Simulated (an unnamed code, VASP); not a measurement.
One calculation of LaAgSb2, two programs

```
La Ag Sb
1.0
     4.37331    0.00000    0.00000
     0.00000    4.37331    0.00000
     0.00000    0.00000   10.68395
La Ag Sb
2 2 4
Direct
  0.00000 0.50000 0.25859
  0.50000 0.00000 0.74141
  0.00000 0.00000 0.00000
  0.50000 0.50000 0.00000
  0.00000 0.50000 0.82989
  0.50000 0.00000 0.17011
  0.00000 0.00000 0.50000
  0.50000 0.50000 0.50000
```

Alike in both runs: functional PBEsol; k mesh 8 × 8 × 4; occupations gaussian, width 0.1 eV; no spin polarisation.

The unnamed code relaxed the structure, and its values are those at the end. VASP's run is a single point on that final structure, the one shown.

```csv
,VASP,unnamed code
version,VASP 6.6.1,unnamed code
potentials or method,"VASP PAW PBE potentials, release 64 (La, Ag, Sb)","scalar-relativistic, plane waves, PAW"
plane-wave cutoff (eV),520,420
valence electrons in the cell,64,120
```

|  | VASP | unnamed code | unnamed code less VASP |
| --- | --- | --- | --- |
| gap on the k mesh at the Fermi level (eV) | none | none | - |
| pressure (GPa) | 0.0 | 0.0 | +0.02 |

VASP's potentials were made for PBE, not for PBEsol. A gap of «none» marks a metal or a gap that the smearing closes. With one functional, cell and mesh, what is left measures potentials, basis and numerics. VASP's potentials hold 64 valence electrons a cell and the unnamed code's 120, so a difference there can come from the potentials and not from the codes.

Neither program's run includes spin-orbit coupling.

Cost of the runs:

- unnamed code: 66 s of wall time on 4 threads of an Arm Neoverse V2, started by `dft run input.yaml --threads 4 --pin off --max-ram 10240MiB --backend cpu --events-out ev --progress --plain --runs-dir out`.

Each time is that of a single run on a host shared with other jobs, which can slow it. The unnamed code's time covers its whole relaxation, of 6 steps. The unnamed code was a development build.
